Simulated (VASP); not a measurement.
Wanted: the native input for a VASP 6.6.1 run.

- Task: single point
- Functional: PBEsol
- Potentials or basis: VASP PAW PBE potentials, release 64 (Li_sv, Mg)
- Cutoff: 520 eV
- k mesh: 5 × 5 × 5
- Occupations: methfessel-paxton, width 0.1 eV
- Spin: no spin polarisation
- Dipole correction: no
- Further INCAR settings: ALGO = Normal; EDIFF = 1e-06; NBANDS = 10

The structure of LiMg lies in POSCAR:

```
LiMg
1.0
    3.4543180805      0.0138129451      0.0378428620
    0.0138129451      3.3741549188      0.0032854576
    0.0378428620      0.0032854576      3.4577237377
Li Mg
1 1
Direct
    0.0077200000      0.9930600000      0.0034100000
    0.5002300000      0.5006500000      0.5006000000
```

One way to write it, as run:

INCAR

```
PREC = Accurate ; ENCUT = 520
EDIFF = 1E-6 ; ISMEAR = 1
SIGMA = 0.1 ; LREAL = False
LASPH = True ; NELM = 60
ALGO = Normal ; ISIF = 2
LWAVE = False ; LCHARG = False
GGA = PS ; NBANDS = 10
```

KPOINTS

```
regular mesh
0
Gamma
  5 5 5
```

Potentials or basis: VASP PAW PBE potentials, release 64 (Li_sv, Mg).

Run with:

```sh
$ cat potpaw_PBE.64/Li_sv/POTCAR potpaw_PBE.64/Mg/POTCAR > POTCAR
$ mpirun -np 1 vasp_std > vasp.out
```

It gave:

```
Largest force : 0.077 eV/Å
```

Caveat: the k points lie up to 0.37 Å⁻¹ apart; the PAW data sets were made with another functional, which shifts forces and pressure a little.

Run time: 26 s on 1 thread of Intel Xeon 8259CL (shared host), peak memory 0.17 GiB.
